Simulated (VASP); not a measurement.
# Ag in VASP: single point with PBE

Aim: the single point of Ag with PBE.

All numbers are computed with VASP 6.6.1; they aren't measurements. Logs are shortened: lines on timing, memory, paths and dates and some standing lists are left out, and cuts for length are marked.

**1. The cell of the first run**

The cell holds a disordered packing, 9 atoms: a = 5.042 Å, b = 6.572 Å, c = 5.081 Å, α = 97.54°, β = 81.14°, γ = 104.33°.

**2. Single point, PBE**

Input file INCAR:

```
PREC = Accurate
ENCUT = 520
EDIFF = 1E-6
ISMEAR = 0
SIGMA = 0.1
LREAL = F
LASPH = T
NELM = 100
ALGO = Normal
ISIF = 2
LWAVE = F
LCHARG = F
GGA = PE
NBANDS = 60
ISYM = 0
```

Input file KPOINTS:

```
Automatic mesh
0
Gamma
  4 4 4
```

Input file POSCAR:

```
Ag
1.0
    4.9815031639     -0.6940758876      0.3587653914
   -0.7140145355      6.5251668394     -0.3172464123
    0.3749421281     -0.3845957438      5.0528694602
Ag
9
Direct
    0.0720956106      0.4535405571      0.5724513242
    0.5165556361      0.2313185949      0.4613200648
    0.4054565156      0.7868881960      0.2391425999
    0.7387833755      0.1202278904      0.9057969682
    0.1832460535      0.8980036062      0.7947429984
    0.8498791034      0.5646356972      0.1279919695
    0.2943220468      0.3424253851      0.0168644606
    0.9610329216      0.0091190644      0.3502596247
    0.6276727063      0.6757651176      0.6835561959
```

Potentials or basis: VASP PAW PBE potentials, release 64 (Ag).

Command:

```console
$ cat potpaw_PBE.64/Ag/POTCAR > POTCAR
$ mpirun -np 1 vasp_std > vasp.out
```

OUTCAR:

```text
PREC = Accurate
   ENCUT = 520
   EDIFF = 1E-6
   ISMEAR = 0
   LREAL = F
   LASPH = T
   NELM = 100
   ISIF = 2
   GGA = PE
   ISYM = 0

 ion  position               nearest neighbor table
   1  0.072  0.454  0.572-   9 2.91   2 2.91   7 2.92   6 2.92   2 2.92   9 2.92   8 2.94   5 2.94
                             6 2.94   7 2.94   4 2.96   3 2.96
   2  0.517  0.231  0.461-   8 2.91   1 2.91   7 2.92   4 2.92   8 2.92   1 2.92   3 2.94   9 2.94
                             4 2.94   7 2.94   6 2.96   5 2.96
   3  0.405  0.787  0.239-   8 2.91   6 2.91   5 2.92   9 2.92   8 2.92   6 2.92   2 2.94   7 2.94
                             9 2.94   5 2.94   1 2.96   4 2.96
   4  0.739  0.120  0.906-   7 2.91   5 2.91   2 2.92   8 2.92   7 2.92   5 2.92   6 2.94   9 2.94
                             2 2.94   8 2.94   1 2.96   3 2.96
   5  0.183  0.898  0.795-   9 2.91   4 2.91   3 2.92   8 2.92   4 2.92   9 2.92   7 2.94   1 2.94
                             8 2.94   3 2.94   6 2.96   2 2.96
   6  0.850  0.565  0.128-   7 2.91   3 2.91   9 2.92   1 2.92   7 2.92   3 2.92   4 2.94   8 2.94
                             1 2.94   9 2.94   2 2.96   5 2.96
   7  0.294  0.342  0.017-   6 2.91   4 2.91   1 2.92   2 2.92   4 2.92   6 2.92   5 2.94   3 2.94
                             2 2.94   1 2.94   9 2.96   8 2.96
   8  0.961  0.009  0.350-   3 2.91   2 2.91   4 2.92   5 2.92   2 2.92   3 2.92   1 2.94   6 2.94
                             5 2.94   4 2.94   7 2.96   9 2.96
   9  0.628  0.676  0.684-   1 2.91   5 2.91   3 2.92   6 2.92   1 2.92   5 2.92   2 2.94   4 2.94
                             6 2.94   3 2.94   7 2.96   8 2.96

IMPORTANT INFORMATION: All symmetrisations will be switched off!
NOSYMM: (Re-)initialisation of all symmetry stuff for point group C_1.

----------------------------------------------------------------------------------------

                                     Primitive cell

  volume of cell :     160.4357

  direct lattice vectors                    reciprocal lattice vectors
     4.981503164 -0.694075888  0.358765391     0.204747527  0.021746245 -0.013537844
    -0.714014536  6.525166839 -0.317246412     0.020999666  0.156052395  0.010319568
     0.374942128 -0.384595744  5.052869460    -0.013219075  0.008253778  0.199516485

  length of vectors
     5.042402970  6.571777866  5.081336957     0.206343699  0.157796798  0.200124203

  position of ions in fractional coordinates (direct lattice)
     0.072095611  0.453540557  0.572451324
     0.516555636  0.231318595  0.461320065
     0.405456516  0.786888196  0.239142600
     0.738783375  0.120227890  0.905796968
     0.183246053  0.898003606  0.794742998
     0.849879103  0.564635697  0.127991970
     0.294322047  0.342425385  0.016864461
     0.961032922  0.009119064  0.350259625
     0.627672706  0.675765118  0.683556196

  ion indices of the primitive-cell ions
   primitive index   ion index
                 1           1
                 2           2
                 3           3
                 4           4
                 5           5
                 6           6
                 7           7
                 8           8
                 9           9

----------------------------------------------------------------------------------------

 KPOINTS: Automatic mesh

Automatic generation of k-mesh.
 Grid dimensions read from file:
 generate k-points for:    4    4    4

 Generating k-lattice:

  Cartesian coordinates                     Fractional coordinates (reciprocal lattice)
     0.051186882  0.005436561 -0.003384461     0.250000000  0.000000000 -0.000000000
     0.005249916  0.039013099  0.002579892     0.000000000  0.250000000  0.000000000
    -0.003304769  0.002063444  0.049879121     0.000000000 -0.000000000  0.250000000

  Length of vectors
     0.051585925  0.039449199  0.050031051

  Shift w.r.t. Gamma in fractional coordinates (k-lattice)
     0.000000000  0.000000000  0.000000000

 Subroutine IBZKPT returns following result:
 ===========================================

 Found     36 irreducible k-points:

 Following reciprocal coordinates:
            Coordinates               Weight
  0.000000  0.000000  0.000000      1.000000
  0.250000 -0.000000  0.000000      2.000000
  0.500000 -0.000000  0.000000      1.000000
  0.000000  0.250000 -0.000000      2.000000
  0.250000  0.250000 -0.000000      2.000000
  0.500000  0.250000  0.000000      2.000000
[... 16 lines left out ...]
  0.000000 -0.250000  0.250000      2.000000
  0.250000 -0.250000  0.250000      2.000000
 [... further k-points ...]
   k-points           NKPTS =     36   k-points in BZ     NKDIM =     36   number of bands    NBANDS=     60
   number of dos      NEDOS =    301   number of ions     NIONS =      9
   total plane-waves  NPLWV =  80000
   dimension x,y,z NGX =    40 NGY =   50 NGZ =   40
   dimension x,y,z NGXF=    80 NGYF=  100 NGZF=   80
   ions per type =               9
   NGX,Y,Z   is equivalent  to a cutoff of  13.19, 12.65, 13.09 a.u.
   NGXF,Y,Z  is equivalent  to a cutoff of  26.38, 25.30, 26.17 a.u.
 SYSTEM =  unknown system
   PREC   = accura    normal or accurate (medium, high low for compatibility)
   ISTART =      0    job   : 0-new  1-cont  2-samecut
   ICHARG =      2    charge: 1-file 2-atom 10-const
   ISPIN  =      1    spin polarized calculation?
   LNONCOLLINEAR =      F non collinear calculations
   LSORBIT =      F    spin-orbit coupling
   LASPH  =      T    aspherical Exc in radial PAW
   ENCUT  =  520.0 eV  38.22 Ry    6.18 a.u.   9.38 12.22  9.45*2*pi/ulx,y,z
   NELM   =    100;   NELMIN=  2; NELMDL= -5     # of ELM steps
   EDIFF  = 0.1E-05   stopping-criterion for ELM
   LREAL  =      F    real-space projection
   EDIFFG = 0.1E-04   stopping-criterion for IOM
   NSW    =      0    number of steps for IOM
   IBRION =     -1    ionic relax: 0-MD 1-quasi-New 2-CG
   NFREE  =      0    steps in history (QN), initial steepest desc. (CG)
   ISIF   =      2    stress and relaxation
   ISYM   =      0    0-nonsym 1-usesym 2-fastsym
   POTIM  = 0.5000    time-step for ionic-motion
   TEBEG  =    0.0;   TEEND  =   0.0 temperature during run
   PSTRESS=    0.0 pullay stress
   NELECT =      99.0000    total number of electrons
   NUPDOWN=      -1.0000    fix difference up-down
   EMIN   =  10.00;   EMAX   =-10.00  energy-range for DOS
   EFERMI =   0.00;   METHOD = LEGACY
   ISMEAR =     0;   SIGMA  =   0.10  broadening in eV -4-tet -1-fermi 0-gaus
   EFERMI_NEDOS =   21; number of points for ismear=-14 and -15
   IALGO  =     38    algorithm
   IMIX   =      4    mixing-type and parameters
     AMIX     =   0.40;   BMIX     =  1.00
     AMIX_MAG =   1.60;   BMIX_MAG =  1.00
  volume/ion in A,a.u.               =      17.83       120.30
  Fermi-wavevector in a.u.,A,eV,Ry     =   1.393754  2.633814 26.430017  1.942551
  Thomas-Fermi vector in A             =   2.517370
   LORBIT       =      0    0 simple, 1 ext, 2 COOP (PROOUT), +10 PAW based schemes
   GGA     = PE    functional components
   LHFCALC =     F    Hartree Fock is set to
   AEXX    =    0.0000 exact exchange contribution
   IVDW    =     0    specifies the selected vdW correction
   LEPSILON=     F    determine dielectric tensor
   LRPA    =     F    only Hartree local field effects (RPA)
 non-spin polarized calculation
 Gauss-broadening in eV      SIGMA  =   0.10
  energy-cutoff  :      520.00
  volume of cell :      160.44
 maximum number of plane-waves:      4349
 NGX is ok and might be reduce to    40

 number of electron      99.0000002 magnetization

 Free energy of the ion-electron system (eV)
  ---------------------------------------------------
  ext. energy  EPLUGINS =         0.00000000
  ---------------------------------------------------
  free energy    TOTEN  =       -24.59672367 eV

  energy without entropy =      -24.58833884  energy(sigma->0) =      -24.59253125

 E-fermi :   7.9528     XC(G=0): -11.9455

 val. band max:        7.9027403493   @ k =   0.2500  -0.0000   0.2500
 cond. band min:       7.9818289424   @ k =   0.0000   0.2500  -0.0000
 fundamental gap:      0.0790885931
 Fermi energy:         7.9527742426

 k-point     1 :       0.0000    0.0000    0.0000
  band No.  band energies     occupation
      1       0.3805      2.00000
      2       2.2147      2.00000
      3       2.2150      2.00000
      4       2.2628      2.00000
      5       2.2630      2.00000
      6       2.3354      2.00000
[... 52 lines left out ...]
     59      14.7476      0.00000
     60      14.7478      0.00000

 k-point     2 :       0.2500   -0.0000    0.0000
  band No.  band energies     occupation
      1       0.8313      2.00000
      2       1.8897      2.00000
      3       2.1092      2.00000
      4       2.1243      2.00000
      5       2.2614      2.00000
      6       2.2995      2.00000
[... 52 lines left out ...]
     59      14.0225      0.00000
     60      14.4860      0.00000

 k-point     3 :       0.5000   -0.0000    0.0000
  band No.  band energies     occupation
      1       1.6944      2.00000
      2       1.9067      2.00000
      3       1.9067      2.00000
      4       2.1058      2.00000
      5       2.1061      2.00000
      6       2.1983      2.00000
[... 1312 lines left out ...]
     59      13.7127      0.00000
     60      14.7882      0.00000

 k-point    24 :       0.2500   -0.2500    0.2500
  band No.  band energies     occupation
      1       1.1536      2.00000
      2       2.0070      2.00000
      3       2.0511      2.00000
      4       2.0869      2.00000
      5       2.1214      2.00000
      6       2.1357      2.00000
[... 52 lines left out ...]
     59      15.7122      0.00000
     60      16.7526      0.00000

 [... further k-points ...]

------------------------ aborting loop because EDIFF is reached ----------------------------------------

  FORCE on cell =-STRESS in cart. coord.  units (eV):
  Direction    XX          YY          ZZ          XY          YZ          ZX
  --------------------------------------------------------------------------------------
  -------------------------------------------------------------------------------------
  Total       -0.2029941     -0.0079989     -0.1408724      0.0029015     -0.0475475     -0.0404664
  in kB       -2.0271840     -0.0798807     -1.4068101      0.0289754     -0.4748287     -0.4041145
  external PRESSURE =      -1.1712916 kB  Pullay stress =       0.0000000 kB

 VOLUME and BASIS-vectors are now :
 -----------------------------------------------------------------------------
  energy-cutoff  :      520.00
  volume of cell :      160.44
      direct lattice vectors                 reciprocal lattice vectors
     4.981503164 -0.694075888  0.358765391     0.204747527  0.021746245 -0.013537844
    -0.714014536  6.525166839 -0.317246412     0.020999666  0.156052395  0.010319568
     0.374942128 -0.384595744  5.052869460    -0.013219075  0.008253778  0.199516485

 POSITION                                       TOTAL-FORCE (eV/Angst)
 -----------------------------------------------------------------------------------
      0.24995      2.68923      2.77450         0.000409      0.000605     -0.000324
      2.58103      0.97344      2.44293         0.000046      0.000227      0.000321
      1.54760      4.76119      1.10418         0.000027     -0.000642      0.000061
      3.93403     -0.07663      4.80378         0.000095     -0.000680     -0.000195
      0.56964      5.42678      3.79659        -0.000577     -0.000557     -0.001101
      3.87851      3.04524      0.77251         0.000136      0.000852      0.000454
      1.22799      2.02361      0.08217         0.000311      0.000675      0.000657
      4.91220     -0.74223      2.11171        -0.000550     -0.000692     -0.000026
      2.90054      3.71093      3.46472         0.000103      0.000212      0.000153
 -----------------------------------------------------------------------------------
    total drift:                                0.000029     -0.000005     -0.000001

  FREE ENERGIE OF THE ION-ELECTRON SYSTEM (eV)
  ---------------------------------------------------
  free  energy   TOTEN  =       -24.5967236652 eV

  energy  without entropy=      -24.5883388438  energy(sigma->0) =      -24.59253125
```

Wall time 1.7 min (1 thread of Intel Xeon 6975P-C (Granite Rapids), shared host); peak memory 0.39 GiB.

What came out:

```
Free energy            : -24.5967 eV
Pressure               : -0.1 GPa
Band gap on the k mesh : zero (an odd number of electrons rules out a gap without spin polarisation)
```

Stress tensor (GPa, compression positive):
```
-0.20  0.00 -0.04
 0.00 -0.01 -0.05
-0.04 -0.05 -0.14
```

The gap in the log of VASP goes by the Fermi energy; the results here count the filled bands.